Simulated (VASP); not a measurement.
# Hf (P6_3/mmc) in VASP: a series of runs, part 2 of 2

VASP 6.6.1.

## 4. Single point, PBEsol

This run uses another cell than the first one, of 21.60 Å³/atom.

INCAR

```
SYSTEM = Hf
ALGO = Fast
EDIFF = 1E-7
ENCUT = 520
GGA = PS
ISIF = 2
ISMEAR = 0
LASPH = .TRUE.
LCHARG = .FALSE.
LREAL = .FALSE.
LWAVE = .FALSE.
NBANDS = 17
NELM = 60
PREC = Accurate
SIGMA = 0.1
```

KPOINTS

```
k-points
0
G
  18 18 8
  0 0 0
```

POSCAR

```
Hf
1.0
    3.1586731904      0.0000000000      0.0000000000
   -1.5793365952      2.7354912252      0.0000000000
    0.0000000000      0.0000000000      5.0000752584
Hf
2
Direct
    0.3333333333      0.6666666667      0.2500000000
    0.6666666667      0.3333333333      0.7500000000
```

Potentials or basis: VASP PAW PBE potentials, release 64 (Hf_pv).

Command:

```bash
$ cat potpaw_PBE.64/Hf_pv/POTCAR > POTCAR
$ mpirun -np 1 vasp_std > vasp.out
```

OUTCAR:

```text
SYSTEM = Hf
   EDIFF = 1E-7
   ENCUT = 520
   GGA = PS
   ISIF = 2
   ISMEAR = 0
   LASPH = .TRUE.
   LREAL = .FALSE.
   NELM = 60
   PREC = Accurate

 ion  position               nearest neighbor table
   1  0.333  0.667  0.250-   2 3.09   2 3.09   2 3.09   2 3.09   2 3.09   2 3.09
   2  0.667  0.333  0.750-   1 3.09   1 3.09   1 3.09   1 3.09   1 3.09   1 3.09

  LATTYP: Found a hexagonal cell.
 ALAT       =     3.1586731904
 C/A-ratio  =     1.5829669475

  Lattice vectors:

 A1 = (   3.1586731904,   0.0000000000,   0.0000000000)
 A2 = (  -1.5793365952,   2.7354912252,   0.0000000000)
 A3 = (   0.0000000000,   0.0000000000,   5.0000752584)

Analysis of symmetry for initial positions (statically):
=====================================================================
 Subroutine PRICEL returns:
 Original cell was already a primitive cell.

 Routine SETGRP: Setting up the symmetry group for a
 hexagonal supercell.

 Subroutine GETGRP returns: Found 24 space group operations
 (whereof 12 operations were pure point group operations)
 out of a pool of 24 trial point group operations.

The static configuration has the point symmetry D_3d.
 The point group associated with its full space group is D_6h.

Analysis of symmetry for dynamics (positions and initial velocities):
=====================================================================
 Subroutine PRICEL returns:
 Original cell was already a primitive cell.

 Routine SETGRP: Setting up the symmetry group for a
 hexagonal supercell.

 Subroutine GETGRP returns: Found 24 space group operations
 (whereof 12 operations were pure point group operations)
 out of a pool of 24 trial point group operations.

The dynamic configuration has the point symmetry D_3d.
 The point group associated with its full space group is D_6h.

 Subroutine INISYM returns: Found 24 space group operations
 (whereof 12 operations are pure point group operations),
 and found     1 'primitive' translations
[... 112 lines left out ...]
   IALGO  =     68    algorithm
   IMIX   =      4    mixing-type and parameters
     AMIX     =   0.40;   BMIX     =  1.00
     AMIX_MAG =   1.60;   BMIX_MAG =  1.00
  volume/ion in A,a.u.               =      21.60       145.78
  Fermi-wavevector in a.u.,A,eV,Ry     =   1.266425  2.393195 21.821446  1.603831
  Thomas-Fermi vector in A             =   2.399626
   LORBIT       =      0    0 simple, 1 ext, 2 COOP (PROOUT), +10 PAW based schemes
   GGA     = PS    functional components
   LHFCALC =     F    Hartree Fock is set to
   AEXX    =    0.0000 exact exchange contribution
   IVDW    =     0    specifies the selected vdW correction
   LEPSILON=     F    determine dielectric tensor
   LRPA    =     F    only Hartree local field effects (RPA)
 non-spin polarized calculation
 RMM-DIIS sequential band-by-band and
 Gauss-broadening in eV      SIGMA  =   0.10
  energy-cutoff  :      520.00
  volume of cell :       43.20
 maximum number of plane-waves:      1194
 NGX is ok and might be reduce to    24

 number of electron      19.9999996 magnetization

 Free energy of the ion-electron system (eV)
  ---------------------------------------------------
  ext. energy  EPLUGINS =         0.00000000
  ---------------------------------------------------
  free energy    TOTEN  =       -21.01058217 eV

  energy without entropy =      -21.00387163  energy(sigma->0) =      -21.00722690

 E-fermi :   5.0227     XC(G=0): -11.5524

 val. band max:        5.0190011936   @ k =   0.2778   0.2778   0.2500
 cond. band min:       5.0459503724   @ k =   0.1667   0.0000   0.3750
 fundamental gap:      0.0269491787
 Fermi energy:         5.0227218709

 k-point     1 :       0.0000    0.0000    0.0000
  band No.  band energies     occupation
      1     -26.0051      2.00000
      2     -25.1656      2.00000
      3     -25.1656      2.00000
      4     -25.0246      2.00000
      5     -25.0222      2.00000
      6     -25.0222      2.00000
[... 457 lines left out ...]
      4     -25.3965      2.00000
      5     -25.2718      2.00000
      6     -25.1701      2.00000
[... 9 lines left out ...]
     16      11.4618      0.00000
     17      12.0292      0.00000

 [... further k-points ...]

------------------------ aborting loop because EDIFF is reached ----------------------------------------

  FORCE on cell =-STRESS in cart. coord.  units (eV):
  Direction    XX          YY          ZZ          XY          YZ          ZX
  --------------------------------------------------------------------------------------
  -------------------------------------------------------------------------------------
  Total       -0.0892725     -0.0892725     -0.1148243      0.0000000      0.0000000      0.0000000
  in kB       -3.3106384     -3.3106384     -4.2582182      0.0000000      0.0000000      0.0000000
  external PRESSURE =      -3.6264984 kB  Pullay stress =       0.0000000 kB

 VOLUME and BASIS-vectors are now :
 -----------------------------------------------------------------------------
  energy-cutoff  :      520.00
  volume of cell :       43.20
      direct lattice vectors                 reciprocal lattice vectors
     3.158673190  0.000000000  0.000000000     0.316588624  0.182782527  0.000000000
    -1.579336595  2.735491225  0.000000000     0.000000000  0.365565055  0.000000000
     0.000000000  0.000000000  5.000075258     0.000000000  0.000000000  0.199996990

 POSITION                                       TOTAL-FORCE (eV/Angst)
 -----------------------------------------------------------------------------------
     -0.00000      1.82366      1.25002        -0.000000      0.000000      0.000000
      1.57934      0.91183      3.75006         0.000000     -0.000000      0.000000
 -----------------------------------------------------------------------------------
    total drift:                               -0.000000      0.000000     -0.000000

  FREE ENERGIE OF THE ION-ELECTRON SYSTEM (eV)
  ---------------------------------------------------
  free  energy   TOTEN  =       -21.0105821696 eV

  energy  without entropy=      -21.0038716295  energy(sigma->0) =      -21.00722690
```

OSZICAR:

```text
N       E                     dE             d eps       ncg     rms          rms(c)
DAV:   1     0.500609923005E+02    0.50061E+02   -0.11410E+04  6322   0.112E+03
DAV:   2    -0.199457367048E+02   -0.70007E+02   -0.68202E+02  8176   0.252E+02
DAV:   3    -0.217513019812E+02   -0.18056E+01   -0.17933E+01  7998   0.270E+01
DAV:   4    -0.217653574813E+02   -0.14056E-01   -0.14049E-01  8002   0.286E+00
DAV:   5    -0.217654902144E+02   -0.13273E-03   -0.13271E-03  8103   0.245E-01    0.670E+01
RMM:   6    -0.212112815050E+02    0.55421E+00   -0.43620E-01  6306   0.389E+00    0.400E+01
RMM:   7    -0.210185527352E+02    0.19273E+00   -0.99422E-01  7215   0.587E+00    0.200E+00
RMM:   8    -0.210094176392E+02    0.91351E-02   -0.84894E-02  6866   0.201E+00    0.214E-01
RMM:   9    -0.210104815829E+02   -0.10639E-02   -0.12158E-02  8796   0.697E-01    0.421E-01
RMM:  10    -0.210107852266E+02   -0.30364E-03   -0.19901E-03  8658   0.278E-01    0.110E+00
RMM:  11    -0.210106279831E+02    0.15724E-03   -0.22687E-04  7732   0.103E-01    0.447E-01
RMM:  12    -0.210105827091E+02    0.45274E-04   -0.10106E-04  7452   0.612E-02    0.110E-01
RMM:  13    -0.210105827933E+02   -0.84262E-07   -0.11557E-05  8928   0.227E-02    0.781E-02
RMM:  14    -0.210105820106E+02    0.78277E-06   -0.68376E-06  7219   0.174E-02    0.111E-02
RMM:  15    -0.210105821861E+02   -0.17556E-06   -0.25687E-06  7705   0.114E-02    0.250E-03
RMM:  16    -0.210105821696E+02    0.16531E-07   -0.20464E-07  6058   0.344E-03
   1 F= -.21010582E+02 E0= -.21007227E+02  d E =-.671054E-02
```

stdout:

```text
POSCAR found type information on POSCAR Hf
 POSCAR found :  1 types and       2 ions
 scaLAPACK will be used
 -----------------------------------------------------------------------------
|                                                                             |
|                                                                             |
|     You enforced a specific xc type in the INCAR file but a different       |
|     I HOPE YOU KNOW WHAT YOU ARE DOING!                                     |
|                                                                             |
 -----------------------------------------------------------------------------

 LDA part: xc-table for (Slater+PW92), standard interpolation
 POSCAR, INCAR and KPOINTS ok, starting setup
 FFT: planning ... GRIDC
 FFT: planning ... GRID_SOFT
 FFT: planning ... GRID
 WAVECAR not read
 entering main loop
```

It took 66 s on 1 thread of Intel Xeon 6975P-C (Granite Rapids), shared host; peak memory 0.24 GiB.

Results:

```yaml
Free_energy: -21.0106 eV
Pressure: -0.4 GPa
Band_gap_on_the_k_mesh: zero (bands 10 and 11 overlap by 1.56 eV)
```

Stress tensor (GPa, compression positive):
```
-0.33  0.00  0.00
 0.00 -0.33  0.00
 0.00  0.00 -0.43
```

Levels at points of the mesh, in eV from the Fermi level:
```tsv
k point	band 7	band 8	band 9	band 10	band 11	band 12	band 13	band 14
(0.00, 0.00, 0.00)	-7.53	-3.85	0.77	1.16	1.16	1.44	2.01	2.01
(0.50, 0.00, 0.00)	-3.44	-2.90	-2.36	-0.74	0.75	0.89	1.71	6.11
(0.00, 0.00, 0.50)	-5.48	-5.48	0.11	0.11	1.04	1.04	1.04	1.04
(0.50, 0.00, 0.50)	-3.55	-3.55	-1.07	-1.07	1.29	1.29	2.69	2.69
```

Caveat: the PAW data sets were made with another functional, which shifts forces and pressure a little; spin-orbit coupling is left out, which moves the levels of the heavy elements.

## 5. Single point, PBEsol

This run uses another cell than the first one, of 21.60 Å³/atom.

INCAR

```
PREC = Accurate
ENCUT = 520
EDIFF = 1E-6
ISMEAR = 0
SIGMA = 0.1
LREAL = False
LASPH = True
NELM = 80
ALGO = Fast
ISIF = 2
LWAVE = False
LCHARG = True
GGA = PS
LELF = True
LVHAR = True
NBANDS = 17
```

KPOINTS

```
Automatic mesh
0
Gamma
  18 18 8
```

POSCAR is that of step 4.

Potentials or basis: VASP PAW PBE potentials, release 64 (Hf_pv).

Command:

```bash
$ cat potpaw_PBE.64/Hf_pv/POTCAR > POTCAR
$ mpirun -np 1 vasp_std > vasp.out
```

OUTCAR:

```text
PREC = Accurate
   ENCUT = 520
   EDIFF = 1E-6
   ISMEAR = 0
   LREAL = False
   LASPH = True
   NELM = 80
   ISIF = 2
   GGA = PS

 ion  position               nearest neighbor table
   1  0.333  0.667  0.250-   2 3.09   2 3.09   2 3.09   2 3.09   2 3.09   2 3.09
   2  0.667  0.333  0.750-   1 3.09   1 3.09   1 3.09   1 3.09   1 3.09   1 3.09

  LATTYP: Found a hexagonal cell.
 ALAT       =     3.1586731904
 C/A-ratio  =     1.5829669475

  Lattice vectors:

 A1 = (   3.1586731904,   0.0000000000,   0.0000000000)
 A2 = (  -1.5793365952,   2.7354912252,   0.0000000000)
 A3 = (   0.0000000000,   0.0000000000,   5.0000752584)

Analysis of symmetry for initial positions (statically):
=====================================================================
 Subroutine PRICEL returns:
 Original cell was already a primitive cell.

 Routine SETGRP: Setting up the symmetry group for a
 hexagonal supercell.

 Subroutine GETGRP returns: Found 24 space group operations
 (whereof 12 operations were pure point group operations)
 out of a pool of 24 trial point group operations.

The static configuration has the point symmetry D_3d.
[... 163 lines left out ...]
  energy without entropy =      -21.00387120  energy(sigma->0) =      -21.00722660

 E-fermi :   5.0226     XC(G=0): -11.5524

 val. band max:        5.0189030941   @ k =   0.2778   0.2778   0.2500
 cond. band min:       5.0458338106   @ k =   0.1667   0.0000   0.3750
 fundamental gap:      0.0269307165
 Fermi energy:         5.0226295447

 k-point     1 :       0.0000    0.0000    0.0000
  band No.  band energies     occupation
      1     -26.0057      2.00000
      2     -25.1661      2.00000
      3     -25.1661      2.00000
      4     -25.0252      2.00000
      5     -25.0227      2.00000
      6     -25.0227      2.00000
[... 457 lines left out ...]
      4     -25.3971      2.00000
      5     -25.2723      2.00000
      6     -25.1707      2.00000
[... 9 lines left out ...]
     16      11.4615      0.00000
     17      12.0296      0.00000

 [... further k-points ...]

------------------------ aborting loop because EDIFF is reached ----------------------------------------

  FORCE on cell =-STRESS in cart. coord.  units (eV):
  Direction    XX          YY          ZZ          XY          YZ          ZX
  --------------------------------------------------------------------------------------
  -------------------------------------------------------------------------------------
  Total       -0.0760929     -0.0760929     -0.1019083      0.0000000      0.0000000      0.0000000
  in kB       -2.8218771     -2.8218771     -3.7792340      0.0000000      0.0000000      0.0000000
  external PRESSURE =      -3.1409961 kB  Pullay stress =       0.0000000 kB

 VOLUME and BASIS-vectors are now :
 -----------------------------------------------------------------------------
  energy-cutoff  :      520.00
  volume of cell :       43.20
      direct lattice vectors                 reciprocal lattice vectors
     3.158673190  0.000000000  0.000000000     0.316588624  0.182782527  0.000000000
    -1.579336595  2.735491225  0.000000000     0.000000000  0.365565055  0.000000000
     0.000000000  0.000000000  5.000075258     0.000000000  0.000000000  0.199996990

 POSITION                                       TOTAL-FORCE (eV/Angst)
 -----------------------------------------------------------------------------------
     -0.00000      1.82366      1.25002         0.000000      0.000000      0.000000
      1.57934      0.91183      3.75006        -0.000000     -0.000000      0.000000
 -----------------------------------------------------------------------------------
    total drift:                               -0.000000      0.000000     -0.000000

  FREE ENERGIE OF THE ION-ELECTRON SYSTEM (eV)
  ---------------------------------------------------
  free  energy   TOTEN  =       -21.0105820033 eV

  energy  without entropy=      -21.0038711967  energy(sigma->0) =      -21.00722660
```

It took 45 s on 1 thread of Intel Xeon 6975P-C (Granite Rapids), shared host; peak memory 0.24 GiB.

Results:

- Free energy: -21.0106 eV
- Pressure: -0.3 GPa
- Band gap on the k mesh: zero (bands 10 and 11 overlap by 1.56 eV)

Caveat: the PAW data sets were made with another functional, which shifts forces and pressure a little; spin-orbit coupling is left out, which moves the levels of the heavy elements.

## 6. The runs side by side

```tsv
cell	gap on the mesh (eV)	pressure (GPa)
a = 3.091, b = 3.091, c = 4.908 Å, angles 90.0, 90.0, 120.0°, 2 atoms	none	7.4
a = 3.127, b = 3.127, c = 4.950 Å, angles 90.0, 90.0, 120.0°, 2 atoms	none	3.3
a = 3.159, b = 3.159, c = 5.000 Å, angles 90.0, 90.0, 120.0°, 2 atoms	none	-0.3
```

Alike in all rows: task single point; level PBEsol; potentials or basis VASP PAW PBE potentials, release 64 (Hf_pv); no spin polarisation; k mesh 18 × 18 × 8; cutoff (eV) 520; smearing gaussian 0.1 eV.

Caveats: the PAW data sets were made with another functional, which shifts forces and pressure a little; spin-orbit coupling is left out, which moves the levels of the heavy elements; the cell stands under pressure (at least some runs).

Total energies depend on the potentials used, so only differences within one code and one set of settings carry meaning.

The gap in the log of VASP goes by the Fermi energy; the results here count the filled bands.